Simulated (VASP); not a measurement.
# Al3GaN4 (P-43m) in VASP: notebook

Al3GaN4 is run at these levels: r2SCAN; tasks: single point.

All numbers are computed with VASP 6.6.1; they aren't measurements. Logs are shortened: lines on timing, memory, paths and dates and some standing lists are left out, and cuts for length are marked.

### Step 1. The cell of the first run

The structure is cubic, space group P-43m (No. 215). Conventional cell: a = 4.335 Å, b = 4.335 Å, c = 4.335 Å, α = 90.00°, β = 90.00°, γ = 90.00°. Within 2.5 Å of Al (site symmetry -42m) lie 4 N at 1.86 Å. Within 2.5 Å of Ga (site symmetry -43m) lie 4 N at 1.92 Å. N (site symmetry 3m) has 3 Al at 1.86 Å and 1 Ga at 1.92 Å within 2.5 Å.

### Step 2. Single point, r2SCAN (equal strain along all axes, cell held: -1.5 %, then relaxed in part)

The input, POSCAR:

```
Al3GaN4
1.0
    4.3352187323      0.0000000000      0.0000000000
    0.0000000000      4.3352187323      0.0000000000
    0.0000000000      0.0000000000      4.3352187323
Al Ga N
3 1 4
Direct
    0.5000000000      0.5000000000      0.0000000000
    0.5000000000      0.0000000000      0.5000000000
    0.0000000000      0.5000000000      0.5000000000
    0.0000000000      0.0000000000      0.0000000000
    0.7444581597      0.7444581597      0.2555418403
    0.7444581597      0.2555418403      0.7444581597
    0.2555418403      0.7444581597      0.7444581597
    0.2555418403      0.2555418403      0.2555418403
```

The input, INCAR.step1:

```
ALGO = Normal
EDIFF = 1E-4
ENCUT = 520
GGA = PE
ISMEAR = 0
LASPH = True
LCHARG = False
LREAL = False
LWAVE = True
NBANDS = 31
NELM = 100
PREC = Accurate
SIGMA = 0.02
```

The input, INCAR.step2:

```
ALGO = Normal
EDIFF = 1E-6
ENCUT = 520
ISIF = 2
ISMEAR = 0
ISTART = 1
LASPH = True
LCHARG = False
LMIXTAU = True
LREAL = False
LWAVE = False
METAGGA = R2SCAN
NBANDS = 31
NELM = 100
PREC = Accurate
SIGMA = 0.02
```

The input, KPOINTS:

```
k-points
0
Gamma
  6 6 6
```

Potentials or basis: VASP PAW PBE potentials, release 64 (Al, Ga_d, N).

On the command line:

```console
$ cat potpaw_PBE.64/Al/POTCAR potpaw_PBE.64/Ga_d/POTCAR potpaw_PBE.64/N/POTCAR > POTCAR
$ cp INCAR.step1 INCAR
$ mpirun -np 1 vasp_std > vasp.out
$ cp INCAR.step2 INCAR
$ mpirun -np 1 vasp_std > vasp.out
```

OUTCAR:

```text
EDIFF = 1E-6
   ENCUT = 520
   ISIF = 2
   ISMEAR = 0
   ISTART = 1
   LASPH = True
   LREAL = False
   METAGGA = R2SCAN
   NELM = 100
   PREC = Accurate

 ion  position               nearest neighbor table
   1  0.500  0.500  0.000-   5 1.86   6 1.86   7 1.86   8 1.86   3 3.07   4 3.07   2 3.07   2 3.07
                             3 3.07   2 3.07   4 3.07   2 3.07   3 3.07   4 3.07   3 3.07   4 3.07
   2  0.500  0.000  0.500-   5 1.86   6 1.86   7 1.86   8 1.86   3 3.07   4 3.07   1 3.07   1 3.07
                             4 3.07   1 3.07   3 3.07   1 3.07   3 3.07   4 3.07   4 3.07   3 3.07
   3  0.000  0.500  0.500-   5 1.86   6 1.86   7 1.86   8 1.86   2 3.07   4 3.07   1 3.07   1 3.07
                             4 3.07   2 3.07   4 3.07   4 3.07   1 3.07   2 3.07   1 3.07   2 3.07
   4  0.000  0.000  0.000-   5 1.92   6 1.92   7 1.92   8 1.92   2 3.07   3 3.07   1 3.07   2 3.07
                             3 3.07   1 3.07   3 3.07   3 3.07   1 3.07   2 3.07   2 3.07   1 3.07
   5  0.744  0.744  0.256-   1 1.86   2 1.86   3 1.86   4 1.92
   6  0.744  0.256  0.744-   1 1.86   2 1.86   3 1.86   4 1.92
   7  0.256  0.744  0.744-   1 1.86   2 1.86   3 1.86   4 1.92
   8  0.256  0.256  0.256-   1 1.86   2 1.86   3 1.86   4 1.92

  LATTYP: Found a simple cubic cell.
 ALAT       =     4.3352187323

  Lattice vectors:

 A1 = (   4.3352187323,   0.0000000000,   0.0000000000)
 A2 = (   0.0000000000,   4.3352187323,   0.0000000000)
 A3 = (   0.0000000000,   0.0000000000,   4.3352187323)

Analysis of symmetry for initial positions (statically):
=====================================================================
 Subroutine PRICEL returns:
 Original cell was already a primitive cell.

 Routine SETGRP: Setting up the symmetry group for a
 simple cubic supercell.

 Subroutine GETGRP returns: Found 24 space group operations
 (whereof 24 operations were pure point group operations)
 out of a pool of 48 trial point group operations.

The static configuration has the point symmetry T_d .

Analysis of symmetry for dynamics (positions and initial velocities):
=====================================================================
 Subroutine PRICEL returns:
 Original cell was already a primitive cell.

 Routine SETGRP: Setting up the symmetry group for a
 simple cubic supercell.

 Subroutine GETGRP returns: Found 24 space group operations
 (whereof 24 operations were pure point group operations)
 out of a pool of 48 trial point group operations.

The dynamic configuration has the point symmetry T_d .

 Subroutine INISYM returns: Found 24 space group operations
 (whereof 24 operations are pure point group operations),
 and found     1 'primitive' translations

----------------------------------------------------------------------------------------

                                     Primitive cell

  volume of cell :      81.4766

  direct lattice vectors                    reciprocal lattice vectors
     4.335218732  0.000000000  0.000000000     0.230668869  0.000000000  0.000000000
     0.000000000  4.335218732  0.000000000     0.000000000  0.230668869  0.000000000
     0.000000000  0.000000000  4.335218732     0.000000000  0.000000000  0.230668869

  length of vectors
     4.335218732  4.335218732  4.335218732     0.230668869  0.230668869  0.230668869

  position of ions in fractional coordinates (direct lattice)
     0.500000000  0.500000000  0.000000000
     0.500000000  0.000000000  0.500000000
     0.000000000  0.500000000  0.500000000
     0.000000000  0.000000000  0.000000000
     0.744458160  0.744458160  0.255541840
     0.744458160  0.255541840  0.744458160
     0.255541840  0.744458160  0.744458160
     0.255541840  0.255541840  0.255541840

  ion indices of the primitive-cell ions
   primitive index   ion index
                 1           1
                 2           2
                 3           3
                 4           4
                 5           5
                 6           6
                 7           7
                 8           8

----------------------------------------------------------------------------------------

 KPOINTS: k-points

Automatic generation of k-mesh.
 Grid dimensions read from file:
 generate k-points for:    6    6    6

 Generating k-lattice:

  Cartesian coordinates                     Fractional coordinates (reciprocal lattice)
     0.038444811  0.000000000  0.000000000     0.166666667  0.000000000  0.000000000
     0.000000000  0.038444811  0.000000000     0.000000000  0.166666667  0.000000000
     0.000000000  0.000000000  0.038444811     0.000000000  0.000000000  0.166666667

  Length of vectors
     0.038444811  0.038444811  0.038444811

  Shift w.r.t. Gamma in fractional coordinates (k-lattice)
     0.000000000  0.000000000  0.000000000

 Subroutine IBZKPT returns following result:
 ===========================================

 Found     20 irreducible k-points:

 Following reciprocal coordinates:
            Coordinates               Weight
  0.000000  0.000000  0.000000      1.000000
  0.166667  0.000000  0.000000      6.000000
  0.333333  0.000000  0.000000      6.000000
  0.500000  0.000000  0.000000      3.000000
  0.166667  0.166667  0.000000     12.000000
  0.333333  0.166667  0.000000     24.000000
[... 12 lines left out ...]
  0.500000  0.500000  0.333333      6.000000
  0.500000  0.500000  0.500000      1.000000
   k-points           NKPTS =     20   k-points in BZ     NKDIM =     20   number of bands    NBANDS=     31
   number of dos      NEDOS =    301   number of ions     NIONS =      8
   total plane-waves  NPLWV =  32768
   dimension x,y,z NGX =    32 NGY =   32 NGZ =   32
   dimension x,y,z NGXF=    64 NGYF=   64 NGZF=   64
   ions per type =               3   1   4
   NGX,Y,Z   is equivalent  to a cutoff of  12.27, 12.27, 12.27 a.u.
   NGXF,Y,Z  is equivalent  to a cutoff of  24.54, 24.54, 24.54 a.u.
 SYSTEM =  unknown system
   PREC   = accura    normal or accurate (medium, high low for compatibility)
   ISTART =      1    job   : 0-new  1-cont  2-samecut
   ICHARG =      0    charge: 1-file 2-atom 10-const
   ISPIN  =      1    spin polarized calculation?
   LNONCOLLINEAR =      F non collinear calculations
   LSORBIT =      F    spin-orbit coupling
   LASPH  =      T    aspherical Exc in radial PAW
   ENCUT  =  520.0 eV  38.22 Ry    6.18 a.u.   8.06  8.06  8.06*2*pi/ulx,y,z
   NELM   =    100;   NELMIN=  2; NELMDL=  0     # of ELM steps
   EDIFF  = 0.1E-05   stopping-criterion for ELM
   LREAL  =      F    real-space projection
   EDIFFG = 0.1E-04   stopping-criterion for IOM
   NSW    =      0    number of steps for IOM
   IBRION =     -1    ionic relax: 0-MD 1-quasi-New 2-CG
   NFREE  =      0    steps in history (QN), initial steepest desc. (CG)
   ISIF   =      2    stress and relaxation
   ISYM   =      2    0-nonsym 1-usesym 2-fastsym
   POTIM  = 0.5000    time-step for ionic-motion
   TEBEG  =    0.0;   TEEND  =   0.0 temperature during run
   PSTRESS=    0.0 pullay stress
   NELECT =      42.0000    total number of electrons
   NUPDOWN=      -1.0000    fix difference up-down
   EMIN   =  10.00;   EMAX   =-10.00  energy-range for DOS
   EFERMI =   0.00;   METHOD = LEGACY
   ISMEAR =     0;   SIGMA  =   0.02  broadening in eV -4-tet -1-fermi 0-gaus
   EFERMI_NEDOS =   21; number of points for ismear=-14 and -15
   IALGO  =     38    algorithm
   IMIX   =      4    mixing-type and parameters
     AMIX     =   0.40;   BMIX     =  1.00
     AMIX_MAG =   1.60;   BMIX_MAG =  1.00
  volume/ion in A,a.u.               =      10.18        68.73
  Fermi-wavevector in a.u.,A,eV,Ry     =   1.312644  2.480537 23.443300  1.723034
  Thomas-Fermi vector in A             =   2.443022
   LORBIT       =      0    0 simple, 1 ext, 2 COOP (PROOUT), +10 PAW based schemes
   METAGGA = R2SCAN    functional components
   LHFCALC =     F    Hartree Fock is set to
   AEXX    =    0.0000 exact exchange contribution
   IVDW    =     0    specifies the selected vdW correction
   LEPSILON=     F    determine dielectric tensor
   LRPA    =     F    only Hartree local field effects (RPA)
 non-spin polarized calculation
 Gauss-broadening in eV      SIGMA  =   0.02
  energy-cutoff  :      520.00
  volume of cell :       81.48
 maximum number of plane-waves:      2272
   NGX = 17   NGY = 17   NGZ = 17

 number of electron      42.0000021 magnetization

 Free energy of the ion-electron system (eV)
  ---------------------------------------------------
  ext. energy  EPLUGINS =         0.00000000
  ---------------------------------------------------
  free energy    TOTEN  =       -79.31460524 eV

  energy without entropy =      -79.31460524  energy(sigma->0) =      -79.31460524

 E-fermi :   6.0418     XC(G=0): -11.9785

 val. band max:        5.9361494919   @ k =   0.0000   0.0000   0.0000
 cond. band min:       9.9807709845   @ k =   0.0000   0.0000   0.0000
 fundamental gap:      4.0446214926
 Fermi energy:         6.0417681806

 k-point     1 :       0.0000    0.0000    0.0000
  band No.  band energies     occupation
      1     -10.3367      2.00000
      2      -8.2290      2.00000
      3      -8.2290      2.00000
      4      -8.2290      2.00000
      5      -6.9769      2.00000
      6      -6.9768      2.00000
[... 23 lines left out ...]
     30      19.1994      0.00000
     31      19.1994      0.00000

 k-point     2 :       0.1667    0.0000    0.0000
  band No.  band energies     occupation
      1     -10.2013      2.00000
      2      -8.3382      2.00000
      3      -8.2344      2.00000
      4      -8.2344      2.00000
      5      -6.9750      2.00000
      6      -6.9715      2.00000
[... 23 lines left out ...]
     30      19.4128      0.00000
     31      19.4128      0.00000

 k-point     3 :       0.3333    0.0000    0.0000
  band No.  band energies     occupation
      1      -9.8187      2.00000
      2      -8.6954      2.00000
      3      -8.2447      2.00000
      4      -8.2447      2.00000
      5      -6.9713      2.00000
      6      -6.9572      2.00000
[... 23 lines left out ...]
     30      19.2344      0.00000
     31      19.7201      0.00000

 k-point     4 :       0.5000    0.0000    0.0000
  band No.  band energies     occupation
      1      -9.3391      2.00000
      2      -9.1788      2.00000
      3      -8.2497      2.00000
      4      -8.2497      2.00000
      5      -6.9694      2.00000
      6      -6.9370      2.00000
[... 23 lines left out ...]
     30      18.3658      0.00000
     31      18.8883      0.00000

 k-point     5 :       0.1667    0.1667    0.0000
  band No.  band energies     occupation
      1     -10.0710      2.00000
      2      -8.3517      2.00000
      3      -8.3158      2.00000
      4      -8.2409      2.00000
      5      -6.9714      2.00000
      6      -6.9677      2.00000
[... 23 lines left out ...]
     30      19.3090      0.00000
     31      19.4711      0.00000
[... 406 lines left out ...]
     30      18.3708      0.00000
     31      18.3711      0.00000

 k-point    18 :       0.5000    0.3333    0.3333
  band No.  band energies     occupation
      1      -8.8739      2.00000
      2      -8.7464      2.00000
      3      -8.5897      2.00000
      4      -8.3329      2.00000
      5      -6.9414      2.00000
      6      -6.9340      2.00000
[... 23 lines left out ...]
     30      18.1532      0.00000
     31      18.2682      0.00000

 k-point    19 :       0.5000    0.5000    0.3333
  band No.  band energies     occupation
      1      -8.7329      2.00000
      2      -8.7033      2.00000
      3      -8.7033      2.00000
      4      -8.3295      2.00000
      5      -6.9370      2.00000
      6      -6.9306      2.00000
[... 23 lines left out ...]
     30      17.9760      0.00000
     31      17.9760      0.00000

 k-point    20 :       0.5000    0.5000    0.5000
  band No.  band energies     occupation
      1      -8.7000      2.00000
      2      -8.7000      2.00000
      3      -8.7000      2.00000
      4      -8.3085      2.00000
      5      -6.9304      2.00000
      6      -6.9304      2.00000
[... 23 lines left out ...]
     30      17.7407      0.00000
     31      17.7411      0.00000

------------------------ aborting loop because EDIFF is reached ----------------------------------------

  FORCE on cell =-STRESS in cart. coord.  units (eV):
  Direction    XX          YY          ZZ          XY          YZ          ZX
  --------------------------------------------------------------------------------------
  -------------------------------------------------------------------------------------
  Total        5.2522031      5.2522031      5.2522031      0.0000000      0.0000000      0.0000000
  in kB      103.2806715    103.2806715    103.2806715      0.0000000      0.0000000      0.0000000
  external PRESSURE =     103.2806715 kB  Pullay stress =       0.0000000 kB

 VOLUME and BASIS-vectors are now :
 -----------------------------------------------------------------------------
  energy-cutoff  :      520.00
  volume of cell :       81.48
      direct lattice vectors                 reciprocal lattice vectors
     4.335218732  0.000000000  0.000000000     0.230668869  0.000000000  0.000000000
     0.000000000  4.335218732  0.000000000     0.000000000  0.230668869  0.000000000
     0.000000000  0.000000000  4.335218732     0.000000000  0.000000000  0.230668869

 POSITION                                       TOTAL-FORCE (eV/Angst)
 -----------------------------------------------------------------------------------
      2.16761      2.16761      0.00000         0.000000      0.000000      0.000000
      2.16761      0.00000      2.16761         0.000000      0.000000      0.000000
      0.00000      2.16761      2.16761         0.000000      0.000000      0.000000
      0.00000      0.00000      0.00000        -0.000000      0.000000     -0.000000
      3.22739      3.22739      1.10783        -0.053357     -0.053357      0.053357
      3.22739      1.10783      3.22739        -0.053357      0.053357     -0.053357
      1.10783      3.22739      3.22739         0.053357     -0.053357     -0.053357
      1.10783      1.10783      1.10783         0.053357      0.053357      0.053357
 -----------------------------------------------------------------------------------
    total drift:                               -0.000000     -0.000000      0.000000

  FREE ENERGIE OF THE ION-ELECTRON SYSTEM (eV)
  ---------------------------------------------------
  free  energy   TOTEN  =       -79.3146052409 eV

  energy  without entropy=      -79.3146052409  energy(sigma->0) =      -79.31460524
```

It took 1.8 min on 1 thread of Intel Xeon Platinum 8259CL at 2.50GHz (Skylake/Cascade Lake), shared host; peak memory 0.21 GiB.

What came out:

| Quantity | Value |
| --- | --- |
| Free energy | -79.3146 eV |
| Pressure | 10.3 GPa |
| Largest force | 0.092 eV/Å |
| Band gap on the k mesh | 4.04 eV |

Forces in eV/Å, atoms in the order of the input:
```
Al   0.000  0.000  0.000
Al   0.000  0.000  0.000
Al   0.000  0.000  0.000
Ga   0.000  0.000  0.000
N   -0.053 -0.053  0.053
N   -0.053  0.053 -0.053
N    0.053 -0.053 -0.053
N    0.053  0.053  0.053
```

Caveat: the cell differs from its parent crystal (equal strain along all axes, cell held: -1.5 %, then relaxed in part); the cell stands under pressure; the PAW data sets were made with another functional, which shifts forces and pressure a little. A k mesh can miss the band edges.

### Step 3. Single point, r2SCAN

POSCAR is that of step 2.

The input, INCAR.step1:

```
SYSTEM = Al3GaN4
PREC = Accurate
ENCUT = 520
ISMEAR = 0
SIGMA = 0.02
LREAL = .FALSE.
LASPH = .TRUE.
NELM = 100
NBANDS = 31
GGA = PE
ALGO = Normal
EDIFF = 1E-4
LWAVE = .TRUE.
LCHARG = .FALSE.
```

The input, INCAR.step2:

```
SYSTEM = Al3GaN4
PREC = Accurate
ENCUT = 520
EDIFF = 1E-6
ISMEAR = 0
SIGMA = 0.02
LREAL = .FALSE.
LASPH = .TRUE.
NELM = 100
ALGO = Normal
ISIF = 2
LWAVE = .FALSE.
LCHARG = .FALSE.
METAGGA = R2SCAN
LMIXTAU = .TRUE.
NBANDS = 31
ISTART = 1
```

The input, KPOINTS:

```
regular mesh
0
G
  6 6 6
  0 0 0
```

Potentials or basis: VASP PAW PBE potentials, release 64 (Al, Ga_d, N).

On the command line:

```console
$ cat potpaw_PBE.64/Al/POTCAR potpaw_PBE.64/Ga_d/POTCAR potpaw_PBE.64/N/POTCAR > POTCAR
$ cp INCAR.step1 INCAR
$ mpirun -np 1 vasp_std > vasp.out
$ cp INCAR.step2 INCAR
$ mpirun -np 1 vasp_std > vasp.out
```

Run time: 1.8 min. Hardware: 1 thread of Intel Xeon Platinum 8259CL at 2.50GHz (Skylake/Cascade Lake), shared host; peak memory 0.21 GiB.

The run converged. Its results:

```
Free energy            : -79.3146 eV
Pressure               : 10.3 GPa
Largest force          : 0.092 eV/Å
Band gap on the k mesh : 4.04 eV
```

Forces in eV/Å, atoms in the order of the input:
```
Al   0.000  0.000  0.000
Al   0.000  0.000  0.000
Al   0.000  0.000  0.000
Ga   0.000  0.000  0.000
N   -0.053 -0.053  0.053
N   -0.053  0.053 -0.053
N    0.053 -0.053 -0.053
N    0.053  0.053  0.053
```

Levels at points of the mesh, in eV from the valence-band top:
| k point | band 17 | band 18 | band 19 | band 20 | band 21 | band 22 | band 23 | band 24 | band 25 | band 26 |
| --- | --- | --- | --- | --- | --- | --- | --- | --- | --- | --- |
| (0.00, 0.00, 0.00) | -2.11 | -2.11 | 0.00 | 0.00 | 0.00 | 4.04 | 4.04 | 4.04 | 4.50 | 8.09 |
| (0.50, 0.00, 0.00) | -2.67 | -1.31 | -1.31 | -0.97 | -0.97 | 6.50 | 6.56 | 6.90 | 6.90 | 9.75 |
| (0.50, 0.50, 0.00) | -2.65 | -0.91 | -0.59 | -0.54 | -0.54 | 8.45 | 8.50 | 8.50 | 8.74 | 9.10 |
| (0.50, 0.50, 0.50) | -0.64 | -0.64 | -0.36 | -0.36 | -0.36 | 6.61 | 8.21 | 8.21 | 8.21 | 10.69 |

Caveat: the cell stands under pressure; the PAW data sets were made with another functional, which shifts forces and pressure a little. A k mesh can miss the band edges.
